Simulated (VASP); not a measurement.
# Te2Mo in VASP: a series of runs, part 2 of 2

VASP 6.6.1. The steps go on from the part before.

## (3) Single point, PBE (atoms displaced along several vibrational modes)

File INCAR:

```
SYSTEM = Te2Mo
PREC = Accurate
ENCUT = 520
EDIFF = 1E-6
ISMEAR = 0
SIGMA = 0.05
LREAL = .False.
LASPH = .True.
NELM = 60
ALGO = Normal
ISIF = 2
LWAVE = .False.
LCHARG = .True.
GGA = PE
LELF = .True.
LVHAR = .True.
NBANDS = 35
```

File KPOINTS:

```
regular mesh
0
Gamma
  9 9 1
  0 0 0
```

File POSCAR:

```
Te2Mo
1.0
    3.5549909197      0.0000000000      0.0000000000
   -1.7774954599      3.0787124467      0.0000000000
    0.0000000000      0.0000000000     35.0365360304
Te Mo
4 2
Direct
    0.3333333333      0.6666666667      0.4507389091
    0.3106328534      0.6666666667      0.9483984951
    0.3560338133      0.6666666667      0.0516015049
    0.3333333333      0.6666666667      0.5492610909
    0.0000000000      0.0000000000      0.0000000000
    0.0000000000      0.0000000000      0.5000000000
```

Potentials or basis: VASP PAW PBE potentials, release 64 (Te, Mo_sv).

Command:

```bash
cat potpaw_PBE.64/Te/POTCAR potpaw_PBE.64/Mo_sv/POTCAR > POTCAR
mpirun -np 1 vasp_std > vasp.out
```

OUTCAR:

```text
SYSTEM = Te2Mo
   PREC = Accurate
   ENCUT = 520
   EDIFF = 1E-6
   ISMEAR = 0
   LREAL = .False.
   LASPH = .True.
   NELM = 60
   ISIF = 2
   GGA = PE

 ion  position               nearest neighbor table
   1  0.333  0.667  0.451-   6 2.68   6 2.68   6 2.68   4 3.45
   2  0.311  0.667  0.948-   5 2.68   5 2.74   5 2.79   3 3.62
   3  0.356  0.667  0.052-   5 2.68   5 2.74   5 2.79   2 3.62
   4  0.333  0.667  0.549-   6 2.68   6 2.68   6 2.68   1 3.45
   5  0.000  0.000  0.000-   3 2.68   2 2.68   3 2.74   2 2.74   2 2.79   3 2.79
   6  0.000  0.000  0.500-   1 2.68   4 2.68   1 2.68   4 2.68   1 2.68   4 2.68

  LATTYP: Found a hexagonal cell.
 ALAT       =     3.5549909197
 C/A-ratio  =     9.8555908642

  Lattice vectors:

 A1 = (   3.5549909197,   0.0000000000,   0.0000000000)
 A2 = (  -1.7774954599,   3.0787124467,   0.0000000000)
 A3 = (   0.0000000000,   0.0000000000,  35.0365360304)

Analysis of symmetry for initial positions (statically):
=====================================================================
 Subroutine PRICEL returns:
[... 181 lines left out ...]
 cond. band min:       0.9563017304   @ k =   0.3333   0.3333   0.0000
 fundamental gap:      0.7865562429
 Fermi energy:         0.5588750183

 k-point     1 :       0.0000    0.0000    0.0000
  band No.  band energies     occupation
      1     -60.5769      2.00000
      2     -60.5222      2.00000
      3     -34.7323      2.00000
      4     -34.6702      2.00000
      5     -34.6602      2.00000
      6     -34.6602      2.00000
[... 901 lines left out ...]
     34       4.0669      0.00000
     35       4.9843      0.00000

 [... further k-points ...]

------------------------ aborting loop because EDIFF is reached ----------------------------------------

  FORCE on cell =-STRESS in cart. coord.  units (eV):
  Direction    XX          YY          ZZ          XY          YZ          ZX
  --------------------------------------------------------------------------------------
  -------------------------------------------------------------------------------------
  Total        1.6481998      1.6498108      4.4780720     -0.0000000      0.0000000     -1.7796508
  in kB        6.8863908      6.8931215     18.7099605     -0.0000000      0.0000000     -7.4356098
  external PRESSURE =      10.8298243 kB  Pullay stress =       0.0000000 kB

 VOLUME and BASIS-vectors are now :
 -----------------------------------------------------------------------------
  energy-cutoff  :      520.00
  volume of cell :      383.47
      direct lattice vectors                 reciprocal lattice vectors
     3.554990920  0.000000000  0.000000000     0.281294671  0.162405554  0.000000000
    -1.777495460  3.078712447  0.000000000     0.000000000  0.324811108  0.000000000
     0.000000000  0.000000000 35.036536030     0.000000000  0.000000000  0.028541634

 POSITION                                       TOTAL-FORCE (eV/Angst)
 -----------------------------------------------------------------------------------
     -0.00000      2.05247     15.79233         0.000030      0.000006     -1.237151
     -0.08070      2.05247     33.22860         0.492134     -0.031840     -0.063554
      0.08070      2.05247      1.80794        -0.492134     -0.031840      0.063554
     -0.00000      2.05247     19.24421        -0.000030      0.000006      1.237151
      0.00000      0.00000      0.00000        -0.000000      0.063660      0.000000
      0.00000      0.00000     17.51827        -0.000000      0.000006      0.000000
 -----------------------------------------------------------------------------------
    total drift:                                0.000000     -0.000038     -0.000000

  FREE ENERGIE OF THE ION-ELECTRON SYSTEM (eV)
  ---------------------------------------------------
  free  energy   TOTEN  =       -35.9111670480 eV

  energy  without entropy=      -35.9111670480  energy(sigma->0) =      -35.91116705
```

OSZICAR:

```text
N       E                     dE             d eps       ncg     rms          rms(c)
DAV:   1     0.381017735744E+03    0.38102E+03   -0.23059E+04  2166   0.118E+03
DAV:   2    -0.785334394626E+01   -0.38887E+03   -0.37719E+03  2325   0.271E+02
DAV:   3    -0.362487082397E+02   -0.28395E+02   -0.27944E+02  2273   0.633E+01
[... 16 lines left out ...]
DAV:  20    -0.359111261478E+02   -0.34611E-04   -0.73825E-07  1419   0.364E-03    0.481E-03
DAV:  21    -0.359111580082E+02   -0.31860E-04   -0.76200E-07  1462   0.193E-03    0.316E-03
DAV:  22    -0.359111643707E+02   -0.63625E-05   -0.22185E-07  1280   0.181E-03    0.523E-04
DAV:  23    -0.359111668897E+02   -0.25190E-05   -0.17357E-07  1200   0.120E-03    0.117E-03
DAV:  24    -0.359111670480E+02   -0.15830E-06   -0.22167E-08  1120   0.540E-04
   1 F= -.35911167E+02 E0= -.35911167E+02  d E =-.370751E-29
```

stdout:

```text
POSCAR found type information on POSCAR TeMo
 POSCAR found :  2 types and       6 ions
 scaLAPACK will be used
 LDA part: xc-table for (Slater+PW92), standard interpolation
 POSCAR, INCAR and KPOINTS ok, starting setup
 FFT: planning ... GRIDC
 FFT: planning ... GRID_SOFT
 FFT: planning ... GRID
 WAVECAR not read
 entering main loop
```

Run time: 8.1 min. Hardware: 1 thread of Intel Xeon 6975P-C (Granite Rapids), shared host; peak memory 0.67 GiB.

What came out:

```yaml
Free_energy: -35.9112 eV
Largest_force: 1.237 eV/Å
Band_gap_on_the_k_mesh: 0.79 eV
```

Forces in eV/Å, atoms in the order of the input:
```
Te   0.000  0.000 -1.237
Te   0.492 -0.032 -0.064
Te  -0.492 -0.032  0.064
Te   0.000  0.000  1.237
Mo   0.000  0.064  0.000
Mo   0.000  0.000  0.000
```

Caveat: the cell differs from its parent crystal (atoms displaced along several vibrational modes); there is no dipole correction, which matters where the two faces differ; spin-orbit coupling is left out, which moves the levels of the heavy elements.

## (4) Single point, PBE (atoms displaced along several vibrational modes)

File INCAR:

```
SYSTEM = Te2Mo
ALGO = Normal
EDIFF = 1E-6
ENCUT = 520
GGA = PE
ISIF = 2
ISMEAR = 0
LASPH = .TRUE.
LCHARG = .FALSE.
LREAL = .FALSE.
LWAVE = .FALSE.
NBANDS = 35
NELM = 80
PREC = Accurate
SIGMA = 0.05
```

File KPOINTS:

```
k-points
0
G
  9 9 1
  0 0 0
```

Edit POSCAR of step 3 so:

```diff
@@ -8,6 +8,6 @@
 Direct
-    0.3333333333      0.6666666667      0.4507389091
+    0.3333333333      0.6666666667      0.4460580811
     0.3106328534      0.6666666667      0.9483984951
     0.3560338133      0.6666666667      0.0516015049
-    0.3333333333      0.6666666667      0.5492610909
+    0.3333333333      0.6666666667      0.5539419189
     0.0000000000      0.0000000000      0.0000000000
```

Potentials or basis: VASP PAW PBE potentials, release 64 (Te, Mo_sv).

Command:

```bash
cat potpaw_PBE.64/Te/POTCAR potpaw_PBE.64/Mo_sv/POTCAR > POTCAR
mpirun -np 1 vasp_std > vasp.out
```

OUTCAR:

```text
SYSTEM = Te2Mo
   EDIFF = 1E-6
   ENCUT = 520
   GGA = PE
   ISIF = 2
   ISMEAR = 0
   LASPH = .TRUE.
   LREAL = .FALSE.
   NELM = 80
   PREC = Accurate

 ion  position               nearest neighbor table
   1  0.333  0.667  0.446-   6 2.79   6 2.79   6 2.79
   2  0.311  0.667  0.948-   5 2.68   5 2.74   5 2.79   3 3.62
   3  0.356  0.667  0.052-   5 2.68   5 2.74   5 2.79   2 3.62
   4  0.333  0.667  0.554-   6 2.79   6 2.79   6 2.79
[... 1119 lines left out ...]
  --------------------------------------------------------------------------------------
  -------------------------------------------------------------------------------------
  Total       -1.2468491     -1.2452408     -3.4328003      0.0000000      0.0000000     -1.7796498
  in kB       -5.2094959     -5.2027761    -14.3426810      0.0000000      0.0000000     -7.4356057
  external PRESSURE =      -8.2516510 kB  Pullay stress =       0.0000000 kB

 VOLUME and BASIS-vectors are now :
 -----------------------------------------------------------------------------
  energy-cutoff  :      520.00
  volume of cell :      383.47
      direct lattice vectors                 reciprocal lattice vectors
     3.554990920  0.000000000  0.000000000     0.281294671  0.162405554  0.000000000
    -1.777495460  3.078712447  0.000000000     0.000000000  0.324811108  0.000000000
     0.000000000  0.000000000 35.036536030     0.000000000  0.000000000  0.028541634

 POSITION                                       TOTAL-FORCE (eV/Angst)
 -----------------------------------------------------------------------------------
     -0.00000      2.05247     15.62833         0.000035      0.000006      0.963139
     -0.08070      2.05247     33.22860         0.492139     -0.031840     -0.063565
      0.08070      2.05247      1.80794        -0.492139     -0.031840      0.063565
     -0.00000      2.05247     19.40821        -0.000035      0.000006     -0.963139
      0.00000      0.00000      0.00000        -0.000000      0.063660      0.000000
      0.00000      0.00000     17.51827        -0.000000      0.000007      0.000000
 -----------------------------------------------------------------------------------
    total drift:                                0.000000     -0.000038     -0.000000

  FREE ENERGIE OF THE ION-ELECTRON SYSTEM (eV)
  ---------------------------------------------------
  free  energy   TOTEN  =       -35.9286912845 eV

  energy  without entropy=      -35.9286912845  energy(sigma->0) =      -35.92869128
```

stdout:

```text
POSCAR found type information on POSCAR TeMo
 POSCAR found :  2 types and       6 ions
 scaLAPACK will be used
 LDA part: xc-table for (Slater+PW92), standard interpolation
 POSCAR, INCAR and KPOINTS ok, starting setup
 FFT: planning ... GRIDC
 FFT: planning ... GRID_SOFT
 FFT: planning ... GRID
 WAVECAR not read
 entering main loop
```

Run time: 7 min. Hardware: 1 thread of Intel Xeon 6975P-C (Granite Rapids), shared host; peak memory 0.67 GiB.

What came out:

| Quantity | Value |
| --- | --- |
| Free energy | -35.9287 eV |
| Largest force | 0.963 eV/Å |
| Band gap on the k mesh | 0.93 eV |

Forces on the atoms (eV/Å):
```
Te   0.000  0.000  0.963
Te   0.492 -0.032 -0.064
Te  -0.492 -0.032  0.064
Te   0.000  0.000 -0.963
Mo   0.000  0.064  0.000
Mo   0.000  0.000  0.000
```

Levels at points of the mesh, in eV from the valence-band top:
| k point | band 23 | band 24 | band 25 | band 26 | band 27 | band 28 | band 29 | band 30 |
| --- | --- | --- | --- | --- | --- | --- | --- | --- |
| (0.00, 0.00, 0.00) | -0.72 | -0.72 | -0.64 | -0.57 | 2.87 | 2.88 | 2.92 | 2.92 |

Caveat: the cell differs from its parent crystal (atoms displaced along several vibrational modes); there is no dipole correction, which matters where the two faces differ; spin-orbit coupling is left out, which moves the levels of the heavy elements.

## (5) Overview

```tsv
cell	gap on the mesh (eV)	largest force (eV/Å)
as given, atomic positions A	1.02	0.50
as given, atomic positions B	0.79	1.24
as given, atomic positions C	0.93	0.96
```

Alike in all rows: task single point; level PBE; potentials or basis VASP PAW PBE potentials, release 64 (Te, Mo_sv); no spin polarisation; k mesh 9 × 9 × 1; cutoff (eV) 520; smearing gaussian 0.05 eV.

Caveats: there is no dipole correction, which matters where the two faces differ; spin-orbit coupling is left out, which moves the levels of the heavy elements.

Absolute energies hang on the potentials; compare differences alone.
